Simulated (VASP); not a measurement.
# Mg (Im-3m) in VASP: notebook

The runs below take Mg through electric field gradients, with PBE.

Everything below comes from runs of VASP 6.6.1. Logs are shortened: lines on timing, memory, paths and dates and some standing lists are left out, and cuts for length are marked.

## 1. The cell of the first run

It takes space group Im-3m (No. 229, cubic). The conventional cell has a = 3.535 Å, b = 3.535 Å, c = 3.535 Å, α = 90.00°, β = 90.00°, γ = 90.00°. Within 4.0 Å of Mg (site symmetry m-3m) lie 14 Mg at 3.06 to 3.54 Å.

## 2. Electric field gradients, PBE (volume scaled by 0.96)

Contents of INCAR:

```
ALGO = Normal ; EDIFF = 1E-8
ENCUT = 520 ; GGA = PE
ISIF = 2 ; ISMEAR = -1
LASPH = T ; LCHARG = F
LEFG = T ; LREAL = F
LWAVE = F ; NBANDS = 7
NELM = 60 ; PREC = Accurate
SIGMA = 0.05
```

Contents of KPOINTS:

```
k-points
0
Gamma
  13 13 13
```

Contents of POSCAR:

```
Mg
1.0
   -1.7676432646      1.7676432646      1.7676432646
    1.7676432646     -1.7676432646      1.7676432646
    1.7676432646      1.7676432646     -1.7676432646
Mg
1
Direct
    0.0000000000      0.0000000000      0.0000000000
```

Potentials or basis: VASP PAW PBE potentials, release 64 (Mg).

Command:

```bash
$ cat potpaw_PBE.64/Mg/POTCAR > POTCAR
$ mpirun -np 1 vasp_std > vasp.out
```

OUTCAR:

```text
EDIFF = 1E-8
   ENCUT = 520
   GGA = PE
   ISIF = 2
   ISMEAR = -1
   LASPH = T
   LREAL = F
   NELM = 60
   PREC = Accurate

 ion  position               nearest neighbor table
   1  0.000  0.000  0.000-

  LATTYP: Found a body centered cubic cell.
 ALAT       =     3.5352865292

  Lattice vectors:

 A1 = (  -1.7676432646,   1.7676432646,   1.7676432646)
 A2 = (   1.7676432646,  -1.7676432646,   1.7676432646)
 A3 = (   1.7676432646,   1.7676432646,  -1.7676432646)

Analysis of symmetry for initial positions (statically):
=====================================================================
 Subroutine PRICEL returns:
 Original cell was already a primitive cell.

 Routine SETGRP: Setting up the symmetry group for a
 body centered cubic supercell.

 Subroutine GETGRP returns: Found 48 space group operations
 (whereof 48 operations were pure point group operations)
 out of a pool of 48 trial point group operations.

The static configuration has the point symmetry O_h .

Analysis of symmetry for dynamics (positions and initial velocities):
=====================================================================
 Subroutine PRICEL returns:
 Original cell was already a primitive cell.

 Routine SETGRP: Setting up the symmetry group for a
 body centered cubic supercell.

 Subroutine GETGRP returns: Found 48 space group operations
 (whereof 48 operations were pure point group operations)
 out of a pool of 48 trial point group operations.

The dynamic configuration has the point symmetry O_h .

 Subroutine INISYM returns: Found 48 space group operations
 (whereof 48 operations are pure point group operations),
 and found     1 'primitive' translations

----------------------------------------------------------------------------------------

                                     Primitive cell

  volume of cell :      22.0924

  direct lattice vectors                    reciprocal lattice vectors
    -1.767643265  1.767643265  1.767643265     0.000000000  0.282862504  0.282862504
     1.767643265 -1.767643265  1.767643265     0.282862504  0.000000000  0.282862504
     1.767643265  1.767643265 -1.767643265     0.282862504  0.282862504  0.000000000

  length of vectors
     3.061647944  3.061647944  3.061647944     0.400027989  0.400027989  0.400027989

  position of ions in fractional coordinates (direct lattice)
     0.000000000  0.000000000  0.000000000

  ion indices of the primitive-cell ions
   primitive index   ion index
                 1           1

----------------------------------------------------------------------------------------

 KPOINTS: k-points

Automatic generation of k-mesh.
 Grid dimensions read from file:
 generate k-points for:   13   13   13

 Generating k-lattice:

  Cartesian coordinates                     Fractional coordinates (reciprocal lattice)
     0.000000000  0.021758654  0.021758654     0.076923077  0.000000000  0.000000000
     0.021758654  0.000000000  0.021758654     0.000000000  0.076923077  0.000000000
     0.021758654  0.021758654  0.000000000     0.000000000  0.000000000  0.076923077

  Length of vectors
     0.030771384  0.030771384  0.030771384

  Shift w.r.t. Gamma in fractional coordinates (k-lattice)
     0.000000000  0.000000000  0.000000000

 Subroutine IBZKPT returns following result:
 ===========================================

 Found     84 irreducible k-points:

 Following reciprocal coordinates:
            Coordinates               Weight
  0.000000  0.000000  0.000000      1.000000
  0.076923  0.000000  0.000000     12.000000
  0.153846  0.000000  0.000000     12.000000
  0.230769  0.000000  0.000000     12.000000
  0.307692  0.000000  0.000000     12.000000
  0.384615  0.000000  0.000000     12.000000
[... 16 lines left out ...]
  0.153846  0.076923  0.076923     24.000000
  0.230769  0.076923  0.076923     24.000000
 [... further k-points ...]
   k-points           NKPTS =     84   k-points in BZ     NKDIM =     84   number of bands    NBANDS=      7
   number of dos      NEDOS =    301   number of ions     NIONS =      1
   total plane-waves  NPLWV =  13824
   dimension x,y,z NGX =    24 NGY =   24 NGZ =   24
   dimension x,y,z NGXF=    48 NGYF=   48 NGZF=   48
   ions per type =               1
   NGX,Y,Z   is equivalent  to a cutoff of  13.03, 13.03, 13.03 a.u.
   NGXF,Y,Z  is equivalent  to a cutoff of  26.06, 26.06, 26.06 a.u.
 SYSTEM =  unknown system
   PREC   = accura    normal or accurate (medium, high low for compatibility)
   ISTART =      0    job   : 0-new  1-cont  2-samecut
   ICHARG =      2    charge: 1-file 2-atom 10-const
   ISPIN  =      1    spin polarized calculation?
   LNONCOLLINEAR =      F non collinear calculations
   LSORBIT =      F    spin-orbit coupling
   LASPH  =      T    aspherical Exc in radial PAW
   ENCUT  =  520.0 eV  38.22 Ry    6.18 a.u.   5.69  5.69  5.69*2*pi/ulx,y,z
   NELM   =     60;   NELMIN=  2; NELMDL= -5     # of ELM steps
   EDIFF  = 0.1E-07   stopping-criterion for ELM
   LREAL  =      F    real-space projection
   EDIFFG = 0.1E-06   stopping-criterion for IOM
   NSW    =      0    number of steps for IOM
   IBRION =     -1    ionic relax: 0-MD 1-quasi-New 2-CG
   NFREE  =      0    steps in history (QN), initial steepest desc. (CG)
   ISIF   =      2    stress and relaxation
   ISYM   =      2    0-nonsym 1-usesym 2-fastsym
   POTIM  = 0.5000    time-step for ionic-motion
   TEBEG  =    0.0;   TEEND  =   0.0 temperature during run
   PSTRESS=    0.0 pullay stress
   NELECT =       2.0000    total number of electrons
   NUPDOWN=      -1.0000    fix difference up-down
   EMIN   =  10.00;   EMAX   =-10.00  energy-range for DOS
   EFERMI =   0.00;   METHOD = LEGACY
   ISMEAR =    -1;   SIGMA  =   0.05  broadening in eV -4-tet -1-fermi 0-gaus
   EFERMI_NEDOS =   21; number of points for ismear=-14 and -15
   IALGO  =     38    algorithm
   IMIX   =      4    mixing-type and parameters
     AMIX     =   0.40;   BMIX     =  1.00
     AMIX_MAG =   1.60;   BMIX_MAG =  1.00
  volume/ion in A,a.u.               =      22.09       149.09
  Fermi-wavevector in a.u.,A,eV,Ry     =   0.735084  1.389107  7.351884  0.540348
  Thomas-Fermi vector in A             =   1.828194
   LORBIT       =      0    0 simple, 1 ext, 2 COOP (PROOUT), +10 PAW based schemes
   GGA     = PE    functional components
   LHFCALC =     F    Hartree Fock is set to
   AEXX    =    0.0000 exact exchange contribution
   IVDW    =     0    specifies the selected vdW correction
   LEPSILON=     F    determine dielectric tensor
   LRPA    =     F    only Hartree local field effects (RPA)
 non-spin polarized calculation
  energy-cutoff  :      520.00
  volume of cell :       22.09
 maximum number of plane-waves:       610
   NGX = 11   NGY = 11   NGZ = 11

 number of electron       2.0000000 magnetization

 Free energy of the ion-electron system (eV)
  ---------------------------------------------------
  ext. energy  EPLUGINS =         0.00000000
  ---------------------------------------------------
  free energy    TOTEN  =        -1.47176252 eV

  energy without entropy =       -1.46645916  energy(sigma->0) =       -1.46911084

 E-fermi :   2.8879     XC(G=0):  -8.6137

 val. band max:        2.8690903158   @ k =  -0.4615  -0.4615   0.1538
 cond. band min:       2.9656336700   @ k =   0.3077   0.2308   0.1538
 fundamental gap:      0.0965433542
 Fermi energy:         2.8879391056

 k-point     1 :       0.0000    0.0000    0.0000
  band No.  band energies     occupation
      1      -4.2579      2.00000
      2      16.1317      0.00000
      3      16.1317      0.00000
      4      16.1317      0.00000
      5      18.1872      0.00000
      6      18.1872      0.00000
      7      18.4900      0.00000

 k-point     2 :       0.0769    0.0000    0.0000
  band No.  band energies     occupation
      1      -4.1150      2.00000
      2      14.5685      0.00000
      3      15.4476      0.00000
      4      15.5349      0.00000
      5      17.0201      0.00000
      6      17.2953      0.00000
      7      18.6682      0.00000

 k-point     3 :       0.1538    0.0000    0.0000
  band No.  band energies     occupation
      1      -3.6876      2.00000
      2      11.8770      0.00000
      3      14.3021      0.00000
      4      14.5939      0.00000
      5      15.8047      0.00000
      6      16.6904      0.00000
      7      19.0451      0.00000

 k-point     4 :       0.2308    0.0000    0.0000
  band No.  band energies     occupation
      1      -2.9796      2.00000
      2       9.2390      0.00000
      3      13.2714      0.00000
      4      13.7723      0.00000
      5      14.8182      0.00000
      6      16.0258      0.00000
      7      19.7448      0.00000

 k-point     5 :       0.3077    0.0000    0.0000
  band No.  band energies     occupation
      1      -1.9977      2.00000
      2       6.7908      0.00000
      3      12.4698      0.00000
      4      13.1435      0.00000
      5      14.0773      0.00000
      6      15.4097      0.00000
      7      20.5156      0.00000

 k-point     6 :       0.3846    0.0000    0.0000
  band No.  band energies     occupation
      1      -0.7521      2.00000
      2       4.5645      0.00000
      3      11.9274      0.00000
      4      12.7223      0.00000
      5      13.5841      0.00000
      6      14.9495      0.00000
      7      21.3936      0.00000

 k-point     7 :       0.4615    0.0000    0.0000
  band No.  band energies     occupation
      1       0.7238      2.00000
      2       2.5979      1.99396
      3      11.6544      0.00000
      4      12.5116      0.00000
      5      13.3378      0.00000
      6      14.7059      0.00000
      7      22.2208      0.00000
[... 121 lines left out ...]
 k-point    20 :       0.3846    0.2308   -0.0000
  band No.  band energies     occupation
      1       2.1875      2.00000
      2       2.8397      1.44853
      3       6.1472      0.00000
      4      11.3535      0.00000
      5      16.3550      0.00000
      6      19.2663      0.00000
      7      19.6721      0.00000

 k-point    21 :       0.3077    0.3077    0.0000
  band No.  band energies     occupation
      1       2.2932      1.99999
      2       3.7502      0.00000
      3       4.7598      0.00000
      4      11.2292      0.00000
      5      17.4613      0.00000
      6      18.1707      0.00000
      7      19.7222      0.00000

 k-point    22 :       0.0769    0.0769    0.0769
  band No.  band energies     occupation
      1      -3.4038      2.00000
      2      11.8408      0.00000
      3      11.8408      0.00000
      4      12.9671      0.00000
      5      18.0404      0.00000
      6      18.0404      0.00000
      7      19.2288      0.00000

 k-point    23 :       0.1538    0.0769    0.0769
  band No.  band energies     occupation
      1      -2.6980      2.00000
      2       9.4069      0.00000
      3      10.7949      0.00000
      4      11.9049      0.00000
      5      17.7010      0.00000
      6      18.0549      0.00000
      7      19.8881      0.00000

 k-point    24 :       0.2308    0.0769    0.0769
  band No.  band energies     occupation
      1      -1.7192      2.00000
      2       7.0145      0.00000
      3      10.0044      0.00000
      4      11.1649      0.00000
      5      17.0340      0.00000
      6      17.6735      0.00000
      7      20.7044      0.00000

 [... further k-points ...]

------------------------ aborting loop because EDIFF is reached ----------------------------------------

  FORCE on cell =-STRESS in cart. coord.  units (eV):
  Direction    XX          YY          ZZ          XY          YZ          ZX
  --------------------------------------------------------------------------------------
  -------------------------------------------------------------------------------------
  Total        0.1936144      0.1936144      0.1936144      0.0000000      0.0000000     -0.0000000
  in kB       14.0412046     14.0412046     14.0412046      0.0000000      0.0000000     -0.0000000
  external PRESSURE =      14.0412046 kB  Pullay stress =       0.0000000 kB

 VOLUME and BASIS-vectors are now :
 -----------------------------------------------------------------------------
  energy-cutoff  :      520.00
  volume of cell :       22.09
      direct lattice vectors                 reciprocal lattice vectors
    -1.767643265  1.767643265  1.767643265     0.000000000  0.282862504  0.282862504
     1.767643265 -1.767643265  1.767643265     0.282862504  0.000000000  0.282862504
     1.767643265  1.767643265 -1.767643265     0.282862504  0.282862504  0.000000000

 POSITION                                       TOTAL-FORCE (eV/Angst)
 -----------------------------------------------------------------------------------
      0.00000      0.00000      0.00000         0.000000     -0.000000     -0.000000
 -----------------------------------------------------------------------------------
    total drift:                               -0.000000     -0.000000     -0.000000

  FREE ENERGIE OF THE ION-ELECTRON SYSTEM (eV)
  ---------------------------------------------------
  free  energy   TOTEN  =        -1.4717625219 eV

  energy  without entropy=       -1.4664591640  energy(sigma->0) =       -1.46911084

 Electric field gradients (V/A^2)
---------------------------------------------------------------------
 ion       V_xx      V_yy      V_zz      V_xy      V_xz      V_yz
---------------------------------------------------------------------
   1      -0.000    -0.000     0.000     0.000     0.000     0.000
---------------------------------------------------------------------

 Electric field gradients after diagonalization (V/A^2)
 (convention: |V_zz| > |V_xx| > |V_yy|)
----------------------------------------------------------------------
 ion       V_xx      V_yy      V_zz     asymmetry (V_yy - V_xx)/ V_zz
----------------------------------------------------------------------
   1      -0.000    -0.000     0.000       0.000
----------------------------------------------------------------------

           NMR quadrupolar parameters

 Cq : quadrupolar parameter    Cq=e*Q*V_zz/h
 eta: asymmetry parameters     (V_yy - V_xx)/ V_zz
 Q  : nuclear electric quadrupole moment in mb (millibarn)
----------------------------------------------------------------------
 ion       Cq(MHz)       eta       Q (mb)
----------------------------------------------------------------------
   1       0.000       0.000       1.000
----------------------------------------------------------------------
```

Run time: 15 s. Hardware: 1 thread of Intel Xeon 8259CL, shared host; peak memory 0.14 GiB.

Results:

- Free energy: -1.4718 eV
- Pressure: 1.4 GPa
- Band gap on the k mesh: zero (band 1 reaches 5.41 eV, above the bottom of band 2 at 2.05 eV)

Levels at points of the mesh, in eV from the Fermi level:
```
           k point  band 1  band 2  band 3  band 4  band 5
(0.00, 0.00, 0.00)   -7.15   13.24   13.24   13.24   15.30
```

Caveat: the cell differs from its parent crystal (volume scaled by 0.96); without QUAD_EFG the Cq values of the log hold for a quadrupole moment of 1 mb, not for the nuclei.

## 3. Electric field gradients, PBE

This run uses another cell than the first one, of 23.01 Å³/atom, 1.042 times its volume.

Contents of INCAR:

```
SYSTEM = Mg
  ALGO = Normal
  EDIFF = 1E-8
  ENCUT = 520
  GGA = PE
  ISIF = 2
  ISMEAR = -1
  LASPH = .True.
  LCHARG = .False.
  LEFG = .True.
  LREAL = .False.
  LWAVE = .False.
  NBANDS = 7
  NELM = 80
  PREC = Accurate
  SIGMA = 0.05
```

Contents of KPOINTS:

```
k-points
0
Gamma
  13 13 13
  0 0 0
```

Contents of POSCAR:

```
Mg
1.0
   -1.7918605652      1.7918605652      1.7918605652
    1.7918605652     -1.7918605652      1.7918605652
    1.7918605652      1.7918605652     -1.7918605652
Mg
1
Direct
    0.0000000000      0.0000000000      0.0000000000
```

Potentials or basis: VASP PAW PBE potentials, release 64 (Mg).

Command:

```bash
$ cat potpaw_PBE.64/Mg/POTCAR > POTCAR
$ mpirun -np 1 vasp_std > vasp.out
```

OUTCAR:

```text
SYSTEM = Mg
   EDIFF = 1E-8
   ENCUT = 520
   GGA = PE
   ISIF = 2
   ISMEAR = -1
   LASPH = .True.
   LREAL = .False.
   NELM = 80
   PREC = Accurate

 ion  position               nearest neighbor table
   1  0.000  0.000  0.000-

  LATTYP: Found a body centered cubic cell.
 ALAT       =     3.5837211304

  Lattice vectors:

 A1 = (  -1.7918605652,   1.7918605652,   1.7918605652)
 A2 = (   1.7918605652,  -1.7918605652,   1.7918605652)
 A3 = (   1.7918605652,   1.7918605652,  -1.7918605652)

[... 443 lines left out ...]
    total drift:                                0.000000      0.000000      0.000000

  FREE ENERGIE OF THE ION-ELECTRON SYSTEM (eV)
  ---------------------------------------------------
  free  energy   TOTEN  =        -1.4753037994 eV

  energy  without entropy=       -1.4701977503  energy(sigma->0) =       -1.47275077

 Electric field gradients (V/A^2)
---------------------------------------------------------------------
 ion       V_xx      V_yy      V_zz      V_xy      V_xz      V_yz
---------------------------------------------------------------------
   1      -0.000    -0.000    -0.000    -0.000    -0.000    -0.000
---------------------------------------------------------------------

 Electric field gradients after diagonalization (V/A^2)
 (convention: |V_zz| > |V_xx| > |V_yy|)
----------------------------------------------------------------------
 ion       V_xx      V_yy      V_zz     asymmetry (V_yy - V_xx)/ V_zz
----------------------------------------------------------------------
   1       0.000     0.000    -0.000       0.000
----------------------------------------------------------------------

           NMR quadrupolar parameters

 Cq : quadrupolar parameter    Cq=e*Q*V_zz/h
 eta: asymmetry parameters     (V_yy - V_xx)/ V_zz
 Q  : nuclear electric quadrupole moment in mb (millibarn)
----------------------------------------------------------------------
 ion       Cq(MHz)       eta       Q (mb)
----------------------------------------------------------------------
   1      -0.000       0.000       1.000
----------------------------------------------------------------------
```

Run time: 17 s. Hardware: 1 thread of Intel Xeon 8259CL, shared host; peak memory 0.14 GiB.

What came out:

```yaml
Free_energy: -1.4753 eV
Pressure: -0.1 GPa
Band_gap_on_the_k_mesh: zero (band 1 reaches 5.15 eV, above the bottom of band 2 at 1.83 eV)
```

Caveat: without QUAD_EFG the Cq values of the log hold for a quadrupole moment of 1 mb, not for the nuclei.
